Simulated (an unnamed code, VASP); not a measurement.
# TaC: VASP beside the unnamed code

```
Ta C
1.0
     0.00000    2.26660    2.26660
     2.26660    0.00000    2.26660
     2.26660    2.26660    0.00000
Ta C
1 1
Direct
  0.00000 0.00000 0.00000
  0.50000 0.50000 0.50000
```

Alike in both runs: task single point; functional revPBE; k mesh 10 × 10 × 10; occupations fermi-dirac, width 0.05 eV; no spin polarisation.

|  | VASP | unnamed code |
| --- | --- | --- |
| version | VASP 6.6.1 | unnamed code |
| potentials or method | VASP PAW PBE potentials, release 64 (Ta_pv, C) | unnamed-code PAW |
| plane-wave cutoff (eV) | 600 | 420 |
| valence electrons in the cell | 15 | 17 |

```tsv
	VASP	unnamed code	unnamed code less VASP
gap on the k mesh at the Fermi level (eV)	none	none	-
pressure (GPa)	-8.3	-8.7	-0.41
```

VASP's potentials were made for PBE, not for revPBE. A gap of «none» marks a metal or a gap that the smearing closes. VASP's potentials hold 15 valence electrons a cell and the unnamed code's 17, so a difference there can come from the potentials and not from the codes.

Neither program's run includes spin-orbit coupling.

Time and hardware:

|  | VASP | unnamed code |
| --- | --- | --- |
| wall time | not given | 0.76 s |
| run on | 1 core | 2 threads |
| processor | Intel Xeon Platinum 8488C (Sapphire Rapids) | Arm Neoverse V2 |
| launch command | `mpirun -np 1 vasp_std > vasp.out` | `dft run input.yaml --threads 2 --pin off --max-ram 5120MiB --backend cpu --events-out ev --progress --plain --runs-dir out` |

Each time is that of a single run on a shared host, so it is rough. A run may also have computed things that aren't shown. The unnamed code was a development build. These times show the scale of the cost.
